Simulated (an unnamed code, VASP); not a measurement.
SiC: VASP beside the unnamed code

```xyz
16
Lattice="6.1520 0.0000 0.0000 -3.0760 5.3278 0.0000 0.0000 0.0000 5.0480" Properties=species:S:1:pos:R:3 pbc="T T T"
Si    0.0000    1.7759    0.0000
Si    1.5380    0.8880    2.5240
Si   -1.5380    4.4398    0.0000
Si    0.0000    3.5519    2.5240
Si    3.0760    1.7759    0.0000
Si    4.6140    0.8880    2.5240
Si    1.5380    4.4398    0.0000
Si    3.0760    3.5519    2.5240
C     0.0000    1.7759    1.9435
C     1.5380    0.8880    4.4675
C    -1.5380    4.4398    1.9435
C     0.0000    3.5519    4.4675
C     3.0760    1.7759    1.9435
C     4.6140    0.8880    4.4675
C     1.5380    4.4398    1.9435
C     3.0760    3.5519    4.4675
```

Alike in both runs: task single point; functional PBE; k mesh 3 × 3 × 2; occupations fermi-dirac, width 0.02 eV; no spin polarisation.

|  | VASP | unnamed code |
| --- | --- | --- |
| version | VASP 6.6.1 | unnamed code |
| potentials or method | VASP PAW PBE potentials, release 64 (Si, C), cutoff 600 eV | plane waves, PAW |
| valence electrons in the cell | 64 | 64 |

```tsv
	VASP	unnamed code	unnamed code less VASP
gap on the k mesh at the Fermi level (eV)	2.32	2.33	+0.002
```

The functional is the same, so the differences come from potentials, cutoffs and numerics.

The k mesh is coarse, so the values compare programs but aren't converged.
